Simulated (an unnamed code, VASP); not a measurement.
**AlAs in VASP and in the unnamed code**

```
CELL_PARAMETERS angstrom
4.03816 0.00000 0.00000
-2.01908 3.49715 0.00000
0.00000 0.00000 28.00000
ATOMIC_POSITIONS crystal
Al 0.33333 0.66667 0.50819
As 0.66667 0.33333 0.49181
```

Alike in both runs: functional PBE; dispersion D3(BJ); k mesh 9 × 9 × 1; occupations gaussian, width 0.02 eV; no spin polarisation.

The unnamed code relaxed the structure, and its values are those at the end. VASP's run is a single point on that final structure, the one shown.

|  | VASP | unnamed code |
| --- | --- | --- |
| version | VASP 6.6.1 | unnamed code |
| potentials or method | VASP PAW PBE potentials, release 64 (Al, As), cutoff 400 eV | scalar-relativistic, plane waves, PAW |
| valence electrons in the cell | 8 | 18 |

VASP gave:

```
gap on the k mesh at the Fermi level (eV) : 1.80
least direct gap on the mesh (eV)         : 2.15
```

Q: What did the unnamed code give for the same quantities?

A: gap on the k mesh at the Fermi level (eV): 1.81; least direct gap on the mesh (eV): 2.16.

VASP's potentials hold 8 valence electrons a cell and the unnamed code's 18, so a difference there can come from the potentials and not from the codes.

Time and hardware:

- unnamed code: 38 s of wall time on 1 thread of an Arm Neoverse V1, started by `dft run input.yaml --threads 1 --pin off --max-ram 3072MiB --backend cpu --events-out ev --progress --plain --runs-dir out`.

Each time is that of a single run on a host shared with other jobs, which can slow it. The unnamed code's time covers its whole relaxation, of 5 steps. The unnamed code was a development build. These times show the scale of the cost.
